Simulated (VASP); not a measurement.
# InAsH2: single point with PBE+D3(BJ)

The system is InAsH2, a slab with vacuum.

```
CELL_PARAMETERS angstrom
4.33535 0.00000 0.00000
-2.16768 3.75453 0.00000
0.00000 0.00000 18.66953
ATOMIC_POSITIONS crystal
In 0.33333 0.66667 0.25012
As 0.66667 0.33333 0.21425
H 0.83277 0.00000 0.34278
H 0.16723 0.00000 0.34278
```

* Program: VASP 6.6.1
* Task: single point
* Functional: PBE
* Dispersion: D3(BJ)
* Potentials or basis: VASP PAW PBE potentials, release 64 (In_d, As, H)
* Cutoff: 400 eV
* k mesh: 6 × 6 × 1
* Occupations: gaussian, width 0.05 eV
* Spin: no spin polarisation

```
Largest force              : 2.997 eV/Å
Band gap on the k mesh     : 0.83 eV (least direct gap 0.90 eV)
Dispersion energy per atom : -0.108 eV
```

Forces in eV/Å, atoms in the order of the input:
```
In   0.000  0.148  0.387
As   0.000 -0.166 -0.199
H    2.995  0.009 -0.094
H   -2.995  0.009 -0.094
```

Levels at points of the mesh, in eV from the valence-band top:
| k point | band 7 | band 8 | band 9 | band 10 | band 11 | band 12 | band 13 | band 14 |
| --- | --- | --- | --- | --- | --- | --- | --- | --- |
| (0.00, 0.00, 0.00) | -4.38 | -0.46 | -0.02 | 0.00 | 0.90 | 2.59 | 4.89 | 5.00 |
| (0.50, 0.00, 0.00) | -5.21 | -2.76 | -1.41 | -0.88 | 1.21 | 2.84 | 4.23 | 6.71 |
| (0.00, 0.50, 0.00) | -5.34 | -2.85 | -1.40 | -0.44 | 1.80 | 2.88 | 3.56 | 6.07 |

Wall time 88 s on 1 thread of Intel Xeon 8481C, on a shared host, peak memory 0.33 GiB.

Caveat: spin-orbit coupling is left out, which moves the levels of the heavy elements.
